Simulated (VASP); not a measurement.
Here is a VASP 6.6.1 calculation.

Contents of INCAR:

```
  ALGO = Normal
  EDIFF = 1E-6
  EDIFFG = -0.04
  ENCUT = 600
  GGA = PE
  IBRION = 2
  ISIF = 3
  ISMEAR = 0
  ISYM = 0
  LASPH = T
  LCHARG = F
  LREAL = F
  LWAVE = F
  NELM = 100
  NSW = 90
  PREC = Accurate
  SIGMA = 0.1
```

Contents of KPOINTS:

```
Automatic mesh
0
Gamma
  2 2 2
  0.5 0.5 0.5
```

The input POSCAR:

```
Al3Si8N3
1.0
    5.7732050000     -0.0648510000     -0.2515370000
   -0.0648510000      5.9471390000      0.0684970000
   -0.2515370000      0.0684970000      6.5273540000
Al N Si
3 3 8
Direct
    0.4480106643      0.6369753985      0.9388646966
    0.2774733767      0.8873983816      0.3360737843
    0.9534404065      0.7301328450      0.8881910457
    0.7600321178      0.5328116609      0.0522292034
    0.3283896441      0.3534118307      0.0406756917
    0.2140667191      0.8568677279      0.0402657014
    0.0652678018      0.1223248252      0.5934201152
    0.7824138370      0.6343218578      0.3170323037
    0.6069314991      0.9712586173      0.7392715356
    0.1461718024      0.1468113256      0.9477902562
    0.6948498380      0.0230185965      0.3490619205
    0.1284945834      0.5389581916      0.5383369767
    0.7551704499      0.2134518680      0.0276418633
    0.4059632533      0.3523402018      0.3286866401
```

Potentials or basis: VASP PAW PBE potentials, release 64 (Al, N, Si).

Launch:

```bash
$ cat potpaw_PBE.64/Al/POTCAR potpaw_PBE.64/N/POTCAR potpaw_PBE.64/Si/POTCAR > POTCAR
$ mpirun -np 1 vasp_std > vasp.out
```

Problem. What does it give for the relaxed volume?

Solution. 14.93 Å³/atom.

Problem. What does it give for the space group after relaxing (to 0.1 Å)?

Solution. P1 (No. 1).

Problem. Estimate the band gap on the k mesh.

Solution. 0.47 eV (least direct gap 0.73 eV).

Problem. Estimate the relaxed cell.

Solution. a = 5.834 Å, b = 5.636 Å, c = 6.462 Å, α = 95.02°, β = 98.99°, γ = 87.58°.

Step by step:
```
step  energy change (eV)  largest force (eV/Å)  pressure (GPa)  volume (Å³)
   1              0.0000                1.9999           -4.63       223.68
   2             -0.6341                1.3417            2.33       208.97
   3             -0.6369                1.2160            1.80       209.82
   4             -0.9736                0.7373            1.90       208.12
   5             -0.9751                0.8902            1.95       207.98
   6             -1.0915                0.7129           -1.65       212.78
   7             -1.0974                0.5210           -1.04       211.89
   8             -1.1677                0.3561           -0.27       210.56
   9             -1.1736                0.4603            0.07       210.05
  10             -1.2308                0.3746            0.20       209.30
  11             -1.2438                0.3863            0.36       208.71
  12             -1.2928                0.3211            0.00       209.28
  13             -1.3039                0.4874           -0.23       209.70
  14             -1.3367                0.4593           -0.11       209.24
  15             -1.3368                0.4857           -0.10       209.21
  16             -1.3372                0.7373            0.38       208.54
  17             -1.3468                0.2048            0.13       208.87
  18             -1.3525                0.1243            0.03       209.12
  19             -1.3526                0.1164            0.04       209.09
  20             -1.3544                0.0598           -0.07       209.28
  21             -1.3545                0.0582           -0.09       209.32
  22             -1.3553                0.0763            0.02       209.07
  23             -1.3553                0.0875            0.03       209.05
  24             -1.3559                0.0423            0.05       208.95
  25             -1.3560                0.0555            0.07       208.89
  26             -1.3565                0.0371            0.00       208.96
```

Time and hardware: the PBE cell relaxation behind this (14 atoms in its input) needed 11 min (wall time) on one MPI rank of Intel Xeon 8481C. The host was shared with other jobs.
